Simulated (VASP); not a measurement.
# B2Cl3 (P-3m1) in VASP: a series of runs

B2Cl3 is run at these levels: PBE; tasks: single point, relaxation of cell and atoms.

All numbers are computed with VASP 6.6.1; they aren't measurements. Logs are shortened: lines on timing, memory, paths and dates and some standing lists are left out, and cuts for length are marked.

## 1. The cell of the first run

It takes space group P-3m1 (No. 164, trigonal). Conventional cell: a = 3.386 Å, b = 3.386 Å, c = 9.128 Å, α = 90.00°, β = 90.00°, γ = 120.00°. B (site symmetry 3m) has 6 Cl at 2.32 to 2.44 Å within 3.1 Å. Cl (site symmetry -3m) has 6 B at 2.44 Å within 3.2 Å. Within 3.1 Å of Cl (site symmetry 3m) lie 3 B at 2.32 Å.

## 2. Single point, PBE

INCAR reads:

```
  PREC = Accurate
  ENCUT = 500
  EDIFF = 1E-6
  ISMEAR = 0
  SIGMA = 0.1
  LREAL = False
  LASPH = True
  NELM = 120
  ALGO = Normal
  ISIF = 2
  LWAVE = False
  LCHARG = False
  GGA = PE
  NBANDS = 22
  GGA_COMPAT = False
```

KPOINTS reads:

```
Automatic mesh
0
Gamma
  6 6 4
```

POSCAR reads:

```
B2Cl3
1.0
    3.3861360394      0.0000000000      0.0000000000
   -1.6930680197      2.9324798308      0.0000000000
    0.0000000000      0.0000000000      9.1275929783
B Cl
2 3
Direct
    0.3333333333      0.6666666667      0.1604569610
    0.6666666667      0.3333333333      0.8395430390
    0.0000000000      0.0000000000      0.0000000000
    0.3333333333      0.6666666667      0.7030674273
    0.6666666667      0.3333333333      0.2969325727
```

Potentials or basis: VASP PAW PBE potentials, release 64 (B, Cl).

Started as:

```sh
$ cat potpaw_PBE.64/B/POTCAR potpaw_PBE.64/Cl/POTCAR > POTCAR
$ mpirun -np 1 vasp_std > vasp.out
```

OUTCAR:

```text
PREC = Accurate
   ENCUT = 500
   EDIFF = 1E-6
   ISMEAR = 0
   LREAL = False
   LASPH = True
   NELM = 120
   ISIF = 2
   GGA = PE

 ion  position               nearest neighbor table
   1  0.333  0.667  0.160-   5 2.32   5 2.32   5 2.32
   2  0.667  0.333  0.840-   4 2.32   4 2.32   4 2.32
   3  0.000  0.000  0.000-
   4  0.333  0.667  0.703-   2 2.32   2 2.32   2 2.32
   5  0.667  0.333  0.297-   1 2.32   1 2.32   1 2.32

  LATTYP: Found a hexagonal cell.
 ALAT       =     3.3861360394
 C/A-ratio  =     2.6955777535

  Lattice vectors:

 A1 = (   3.3861360394,   0.0000000000,   0.0000000000)
 A2 = (  -1.6930680197,   2.9324798308,   0.0000000000)
 A3 = (   0.0000000000,   0.0000000000,   9.1275929783)

Analysis of symmetry for initial positions (statically):
=====================================================================
 Subroutine PRICEL returns:
 Original cell was already a primitive cell.

 Routine SETGRP: Setting up the symmetry group for a
 hexagonal supercell.

 Subroutine GETGRP returns: Found 12 space group operations
 (whereof 12 operations were pure point group operations)
 out of a pool of 24 trial point group operations.

The static configuration has the point symmetry D_3d.

Analysis of symmetry for dynamics (positions and initial velocities):
=====================================================================
 Subroutine PRICEL returns:
 Original cell was already a primitive cell.

 Routine SETGRP: Setting up the symmetry group for a
 hexagonal supercell.

 Subroutine GETGRP returns: Found 12 space group operations
 (whereof 12 operations were pure point group operations)
 out of a pool of 24 trial point group operations.

The dynamic configuration has the point symmetry D_3d.

 Subroutine INISYM returns: Found 12 space group operations
 (whereof 12 operations are pure point group operations),
 and found     1 'primitive' translations

----------------------------------------------------------------------------------------

                                     Primitive cell

  volume of cell :      90.6350

  direct lattice vectors                    reciprocal lattice vectors
     3.386136039  0.000000000  0.000000000     0.295321862  0.170504156  0.000000000
    -1.693068020  2.932479831  0.000000000     0.000000000  0.341008313  0.000000000
     0.000000000  0.000000000  9.127592978     0.000000000  0.000000000  0.109557909

  length of vectors
     3.386136039  3.386136039  9.127592978     0.341008313  0.341008313  0.109557909

  position of ions in fractional coordinates (direct lattice)
     0.333333333  0.666666667  0.160456961
     0.666666667  0.333333333  0.839543039
     0.000000000  0.000000000  0.000000000
     0.333333333  0.666666667  0.703067427
     0.666666667  0.333333333  0.296932573

  ion indices of the primitive-cell ions
   primitive index   ion index
                 1           1
                 2           2
                 3           3
                 4           4
                 5           5

----------------------------------------------------------------------------------------

 KPOINTS: Automatic mesh

Automatic generation of k-mesh.
 Grid dimensions read from file:
 generate k-points for:    6    6    4

 Generating k-lattice:

  Cartesian coordinates                     Fractional coordinates (reciprocal lattice)
     0.049220310  0.028417359  0.000000000     0.166666667  0.000000000  0.000000000
     0.000000000  0.056834719  0.000000000     0.000000000  0.166666667  0.000000000
     0.000000000  0.000000000  0.027389477     0.000000000  0.000000000  0.250000000

  Length of vectors
     0.056834719  0.056834719  0.027389477

  Shift w.r.t. Gamma in fractional coordinates (k-lattice)
     0.000000000  0.000000000  0.000000000

 Subroutine IBZKPT returns following result:
 ===========================================

 Found     24 irreducible k-points:

 Following reciprocal coordinates:
            Coordinates               Weight
  0.000000  0.000000  0.000000      1.000000
  0.166667  0.000000  0.000000      6.000000
  0.333333  0.000000  0.000000      6.000000
  0.500000  0.000000  0.000000      3.000000
  0.166667  0.166667  0.000000      6.000000
  0.333333  0.166667  0.000000     12.000000
[... 16 lines left out ...]
  0.333333  0.166667  0.500000     12.000000
  0.333333  0.333333  0.500000      2.000000
   k-points           NKPTS =     24   k-points in BZ     NKDIM =     24   number of bands    NBANDS=     22
   number of dos      NEDOS =    301   number of ions     NIONS =      5
   total plane-waves  NPLWV =  54880
   dimension x,y,z NGX =    28 NGY =   28 NGZ =   70
   dimension x,y,z NGXF=    56 NGYF=   56 NGZF=  140
   ions per type =               2   3
   NGX,Y,Z   is equivalent  to a cutoff of  13.75, 13.75, 12.75 a.u.
   NGXF,Y,Z  is equivalent  to a cutoff of  27.49, 27.49, 25.50 a.u.
 SYSTEM =  unknown system
   PREC   = accura    normal or accurate (medium, high low for compatibility)
   ISTART =      0    job   : 0-new  1-cont  2-samecut
   ICHARG =      2    charge: 1-file 2-atom 10-const
   ISPIN  =      1    spin polarized calculation?
   LNONCOLLINEAR =      F non collinear calculations
   LSORBIT =      F    spin-orbit coupling
   LASPH  =      T    aspherical Exc in radial PAW
   ENCUT  =  500.0 eV  36.75 Ry    6.06 a.u.   6.17  6.17 16.64*2*pi/ulx,y,z
   NELM   =    120;   NELMIN=  2; NELMDL= -5     # of ELM steps
   EDIFF  = 0.1E-05   stopping-criterion for ELM
   LREAL  =      F    real-space projection
   EDIFFG = 0.1E-04   stopping-criterion for IOM
   NSW    =      0    number of steps for IOM
   IBRION =     -1    ionic relax: 0-MD 1-quasi-New 2-CG
   NFREE  =      0    steps in history (QN), initial steepest desc. (CG)
   ISIF   =      2    stress and relaxation
   ISYM   =      2    0-nonsym 1-usesym 2-fastsym
   POTIM  = 0.5000    time-step for ionic-motion
   TEBEG  =    0.0;   TEEND  =   0.0 temperature during run
   PSTRESS=    0.0 pullay stress
   NELECT =      27.0000    total number of electrons
   NUPDOWN=      -1.0000    fix difference up-down
   EMIN   =  10.00;   EMAX   =-10.00  energy-range for DOS
   EFERMI =   0.00;   METHOD = LEGACY
   ISMEAR =     0;   SIGMA  =   0.10  broadening in eV -4-tet -1-fermi 0-gaus
   EFERMI_NEDOS =   21; number of points for ismear=-14 and -15
   IALGO  =     38    algorithm
   IMIX   =      4    mixing-type and parameters
     AMIX     =   0.40;   BMIX     =  1.00
     AMIX_MAG =   1.60;   BMIX_MAG =  1.00
  volume/ion in A,a.u.               =      18.13       122.33
  Fermi-wavevector in a.u.,A,eV,Ry     =   1.093363  2.066156 16.264971  1.195442
  Thomas-Fermi vector in A             =   2.229646
   LORBIT       =      0    0 simple, 1 ext, 2 COOP (PROOUT), +10 PAW based schemes
   GGA     = PE    functional components
   LHFCALC =     F    Hartree Fock is set to
   AEXX    =    0.0000 exact exchange contribution
   IVDW    =     0    specifies the selected vdW correction
   LEPSILON=     F    determine dielectric tensor
   LRPA    =     F    only Hartree local field effects (RPA)
 non-spin polarized calculation
 Gauss-broadening in eV      SIGMA  =   0.10
  energy-cutoff  :      500.00
  volume of cell :       90.63
 maximum number of plane-waves:      2324
 NGX is ok and might be reduce to    28

 number of electron      26.9999999 magnetization

 Free energy of the ion-electron system (eV)
  ---------------------------------------------------
  ext. energy  EPLUGINS =         0.00000000
  ---------------------------------------------------
  free energy    TOTEN  =       -14.13845310 eV

  energy without entropy =      -14.10141633  energy(sigma->0) =      -14.11993471

 E-fermi :   3.9472     XC(G=0):  -9.1370

 val. band max:        3.9453538360   @ k =   0.3333   0.1667   0.0000
 cond. band min:       3.9491022976   @ k =   0.1667   0.1667   0.2500
 fundamental gap:      0.0037484616
 Fermi energy:         3.9471985761

 k-point     1 :       0.0000    0.0000    0.0000
  band No.  band energies     occupation
      1     -14.1598      2.00000
      2     -13.3943      2.00000
      3     -12.9200      2.00000
      4      -4.6188      2.00000
      5      -2.6167      2.00000
      6       0.1114      2.00000
[... 14 lines left out ...]
     21      10.0691      0.00000
     22      12.4357      0.00000

 k-point     2 :       0.1667    0.0000    0.0000
  band No.  band energies     occupation
      1     -13.9212      2.00000
      2     -13.1987      2.00000
      3     -12.7775      2.00000
      4      -4.4415      2.00000
      5      -2.8893      2.00000
      6      -1.2697      2.00000
[... 14 lines left out ...]
     21      10.2956      0.00000
     22      11.3178      0.00000

 k-point     3 :       0.3333    0.0000    0.0000
  band No.  band energies     occupation
      1     -13.3325      2.00000
      2     -12.7574      2.00000
      3     -12.5056      2.00000
      4      -4.5883      2.00000
      5      -3.8259      2.00000
      6      -3.0462      2.00000
[... 14 lines left out ...]
     21       9.6361      0.00000
     22      11.2976      0.00000
[... 476 lines left out ...]
 k-point    23 :       0.3333    0.1667    0.5000
  band No.  band energies     occupation
      1     -12.9393      2.00000
      2     -12.5249      2.00000
      3     -12.3942      2.00000
      4      -4.8428      2.00000
      5      -4.1562      2.00000
      6      -3.3125      2.00000
[... 14 lines left out ...]
     21      10.3717      0.00000
     22      11.4221      0.00000

 k-point    24 :       0.3333    0.3333    0.5000
  band No.  band energies     occupation
      1     -12.6948      2.00000
      2     -12.3867      2.00000
      3     -12.3867      2.00000
      4      -4.5515      2.00000
      5      -4.5515      2.00000
      6      -3.2171      2.00000
[... 14 lines left out ...]
     21      12.2096      0.00000
     22      12.2096      0.00000

------------------------ aborting loop because EDIFF is reached ----------------------------------------

  FORCE on cell =-STRESS in cart. coord.  units (eV):
  Direction    XX          YY          ZZ          XY          YZ          ZX
  --------------------------------------------------------------------------------------
  -------------------------------------------------------------------------------------
  Total       -0.0584836     -0.0584836     -0.0095811     -0.0000000      0.0000000      0.0000000
  in kB       -1.0338305     -1.0338305     -0.1693680     -0.0000000      0.0000000      0.0000000
  external PRESSURE =      -0.7456763 kB  Pullay stress =       0.0000000 kB

 VOLUME and BASIS-vectors are now :
 -----------------------------------------------------------------------------
  energy-cutoff  :      500.00
  volume of cell :       90.63
      direct lattice vectors                 reciprocal lattice vectors
     3.386136039  0.000000000  0.000000000     0.295321862  0.170504156  0.000000000
    -1.693068020  2.932479831  0.000000000     0.000000000  0.341008313  0.000000000
     0.000000000  0.000000000  9.127592978     0.000000000  0.000000000  0.109557909

 POSITION                                       TOTAL-FORCE (eV/Angst)
 -----------------------------------------------------------------------------------
     -0.00000      1.95499      1.46459        -0.000000      0.000000      0.019856
      1.69307      0.97749      7.66301         0.000000     -0.000000     -0.019856
      0.00000      0.00000      0.00000         0.000000      0.000000     -0.000000
     -0.00000      1.95499      6.41731         0.000000     -0.000000      0.018519
      1.69307      0.97749      2.71028        -0.000000      0.000000     -0.018519
 -----------------------------------------------------------------------------------
    total drift:                               -0.000000      0.000000      0.000000

  FREE ENERGIE OF THE ION-ELECTRON SYSTEM (eV)
  ---------------------------------------------------
  free  energy   TOTEN  =       -14.1384530981 eV

  energy  without entropy=      -14.1014163276  energy(sigma->0) =      -14.11993471
```

Run time: 93 s. Hardware: 1 thread of Intel Xeon 8481C, shared host; peak memory 0.23 GiB.

Results:

| Item | Value |
| --- | --- |
| Free energy | -14.1385 eV |
| Pressure | -0.1 GPa |
| Largest force | 0.020 eV/Å |
| Band gap on the k mesh | zero (an odd number of electrons rules out a gap without spin polarisation) |

Forces in eV/Å, atoms in the order of the input:
```
B    0.000  0.000  0.020
B    0.000  0.000 -0.020
Cl   0.000  0.000  0.000
Cl   0.000  0.000  0.019
Cl   0.000  0.000 -0.019
```

Caveat: this functional lacks dispersion, which binds layers or chains, so the pressure and a relaxed spacing across them are unreliable; an odd number of electrons without spin polarisation forces a metal; a magnetic or distorted state may lie lower.

## 3. Relaxation of cell and atoms, PBE

This run uses another cell than the first one, of 17.73 Å³/atom.

INCAR reads:

```
PREC     = Accurate       # precision mode
ENCUT    = 500            # plane-wave cutoff, eV
EDIFF    = 1E-7           # SCF threshold, eV
ISMEAR   = 0              # smearing method
SIGMA    = 0.1            # smearing width, eV
LREAL    = F              # projectors in reciprocal space
LASPH    = T              # aspherical terms in the spheres
NELM     = 120            # most SCF steps
ALGO     = Normal         # electronic algorithm
ISIF     = 3              # what is computed and relaxed
LWAVE    = F              # write WAVECAR
LCHARG   = F              # write CHGCAR
GGA      = PE             # functional
IBRION   = 2              # ionic algorithm
NSW      = 90             # ionic steps
EDIFFG   = -0.04          # ionic threshold
GGA_COMPAT= F            
NELMIN   = 4
```

KPOINTS is that of step 2.

POSCAR reads:

```
B2Cl3
1.0
    4.0367247583      0.0000000000      0.0000000000
   -2.0183623791      3.4959061887      0.0000000000
    0.0000000000      0.0000000000      6.2804880122
B Cl
2 3
Direct
    0.3333333333      0.6666666667      0.2450000000
    0.6666666667      0.3333333333      0.7550000000
    0.0000000000      0.0000000000      0.0000000000
    0.3333333333      0.6666666667      0.6450000000
    0.6666666667      0.3333333333      0.3550000000
```

Potentials or basis: VASP PAW PBE potentials, release 64 (B, Cl).

Started as:

```sh
$ cat potpaw_PBE.64/B/POTCAR potpaw_PBE.64/Cl/POTCAR > POTCAR
$ mpirun -np 1 vasp_std > vasp.out
```

Run time: 7.1 min. Hardware: 1 thread of Intel Xeon (Emerald Rapids), shared host; peak memory 0.21 GiB.

The run converged. Its results:

```yaml
Free_energy: -14.1054 eV
Relaxed_volume: 17.18 Å³/atom
Relaxed_cell: a = 3.393 Å, b = 3.393 Å, c = 8.615 Å, α = 90.00°, β = 90.00°, γ = 120.00°
Space_group_after_relaxing_to_0.1_Å: P-3m1 (No. 164)
Energy_gained_by_relaxing: 304.1 meV/atom
Ionic_steps: 18
Pressure_after_relaxing: 0.0 GPa
Largest_force_after_relaxing: 0.033 eV/Å
Band_gap_on_the_k_mesh: zero (an odd number of electrons rules out a gap without spin polarisation)
```

Forces on the atoms (eV/Å):
```
B    0.000  0.000 -0.014
B    0.000  0.000  0.014
Cl   0.000  0.000  0.000
Cl   0.000  0.000  0.033
Cl   0.000  0.000 -0.033
```

Stress tensor (GPa, compression positive):
```
-0.06  0.00  0.00
 0.00 -0.06  0.00
 0.00  0.00  0.17
```

The path:
```
step  energy change (eV)  largest force (eV/Å)  pressure (GPa)  volume (Å³)
   1              0.0000                0.6383            0.28        88.63
   2             -0.0777                0.6546            0.02        89.01
   3             -0.3156                0.3353           -0.46        89.99
   4             -0.4623                0.8038            1.01        91.29
   5             -0.4775                0.7137            0.46        91.08
   6             -0.5497                0.8049            0.50        92.04
   7             -0.6779                1.0634            0.88        94.41
   8             -0.8405                0.9890           -0.32        96.61
   9             -1.1377                0.5057           -3.96       103.18
  10             -1.2637                0.3203           -3.88       100.64
  11             -1.3751                0.4181           -3.74        96.83
  12             -1.1503                1.3612           -3.24        89.27
  13             -1.3868                0.5061           -3.75        95.73
  14             -1.4915                0.2168           -1.77        90.53
  15             -1.5155                0.1473           -0.17        87.07
  16             -1.5156                0.1583           -0.05        86.82
  17             -1.5177                0.1235           -0.03        86.59
  18             -1.5206                0.0335            0.02        85.92
```

Final structure:
```
B Cl
1.0
     3.39342    0.00000    0.00000
    -1.69671    2.93879    0.00000
     0.00000    0.00000    8.61536
B Cl
2 3
Direct
  0.33333 0.66667 0.16980
  0.66667 0.33333 0.83020
  0.00000 0.00000 0.00000
  0.33333 0.66667 0.68661
  0.66667 0.33333 0.31339
```

Levels at points of the mesh, in eV from the Fermi level:
```
           k point  band 9  band 10  band 11  band 12  band 13  band 14  band 15  band 16  band 17
(0.00, 0.00, 0.00)   -3.69    -3.60    -3.60    -3.60    -1.38     0.43     1.01     1.63     1.63
(0.50, 0.00, 0.00)   -5.07    -4.61    -4.05    -3.79    -2.62     0.05     1.68     2.41     2.85
(0.00, 0.00, 0.50)   -3.65    -3.65    -3.63    -3.63    -0.74     0.10     1.04     1.62     1.62
(0.50, 0.00, 0.50)   -5.44    -4.71    -3.71    -3.67    -2.36    -0.24     1.63     2.29     2.67
```

Caveat: a cell axis changed by over 15 % at a fixed basis, so the end point is rough; this functional lacks dispersion, which binds layers or chains, so the pressure and a relaxed spacing across them are unreliable; an odd number of electrons without spin polarisation forces a metal; a magnetic or distorted state may lie lower.

The gap in the log of VASP goes by the Fermi energy; the results here count the filled bands.